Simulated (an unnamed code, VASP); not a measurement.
Two plane-wave programs on InSb3

The input INCAR:

```
PREC = Accurate ; ENCUT = 520
EDIFF = 1E-6 ; ISMEAR = 0
SIGMA = 0.15 ; LREAL = False
LASPH = True ; NELM = 60
ALGO = Normal ; ISIF = 2
LWAVE = False ; LCHARG = True
GGA = PE ; IVDW = 12
LELF = True ; LVHAR = True
NBANDS = 22
```

File KPOINTS:

```
Automatic mesh
0
Gamma
  10 10 10
```

POSCAR

```
InSb3
1.0
    4.7333130259      0.0000000000      0.0000000000
    0.0000000000      4.7333130259      0.0000000000
    0.0000000000      0.0000000000      5.1119780680
In Sb
1 3
Direct
    0.0000000000      0.0000000000      0.0000000000
    0.5000000000      0.0000000000      0.5000000000
    0.0000000000      0.5000000000      0.5000000000
    0.5000000000      0.5000000000      0.0000000000
```

Input for the unnamed code:

```yaml
crystal:
  lattice:
    - [4.7333130259, 0.0, 0.0]
    - [0.0, 4.7333130259, 0.0]
    - [0.0, 0.0, 5.111978068]
  atoms:
    - { symbol: In, position: [0.0, 0.0, 0.0] }
    - { symbol: Sb, position: [0.5, 0.0, 0.5] }
    - { symbol: Sb, position: [0.0, 0.5, 0.5] }
    - { symbol: Sb, position: [0.5, 0.5, 0.0] }
basis:
  ecutwfc: 420
kpoints:
  mp_grid: { grid: [10, 10, 10] }
hamiltonian:
  xc: pbe
  dispersion: d3bj
scf:
  occupations: { method: gaussian, width: 0.15 }
output:
  forces: true
  stress: true
  eigenvalues: true
```

Change from the starting cell: strain +0.000 along x and y, +0.080 along z, atoms carried along.

Alike in both runs: task single point; functional PBE; dispersion D3(BJ); k mesh 10 × 10 × 10; occupations gaussian, width 0.15 eV; no spin polarisation.

|  | VASP | unnamed code |
| --- | --- | --- |
| version | VASP 6.6.1 | unnamed code |
| potentials or method | VASP PAW PBE potentials, release 64 (In_d, Sb) | scalar-relativistic, plane waves, PAW |
| plane-wave cutoff (eV) | 520 | 420 |
| valence electrons in the cell | 28 | 58 |

|  | VASP | unnamed code | unnamed code less VASP |
| --- | --- | --- | --- |
| gap on the k mesh at the Fermi level (eV) | none | none | - |
| pressure (GPa) | -3.8 | -3.7 | +0.09 |
| traceless stress, the component that is largest in VASP (GPa) | -0.10 | -0.10 | +0.002 |

A gap of «none» marks a metal or a gap that the smearing closes. VASP's potentials hold 28 valence electrons a cell and the unnamed code's 58, so a difference there can come from the potentials and not from the codes.

Spin-orbit coupling is off throughout.

Run times:

|  | unnamed code | VASP |
| --- | --- | --- |
| wall time | 11 s | not given |
| run on | 2 threads | 1 core |
| processor | Intel Xeon at 2.7 GHz | Intel Xeon 6975P-C (Granite Rapids) |
| launch command | `dft run input.yaml --threads 2 --pin off --max-ram 5120MiB --backend cpu --events-out ev --progress --plain --runs-dir out` | `mpirun -np 1 vasp_std > vasp.out` |

Each run was timed once on a host shared with other jobs, which can slow it. A time includes anything else that the run computed. The unnamed code was a development build. These times show the scale of the cost.
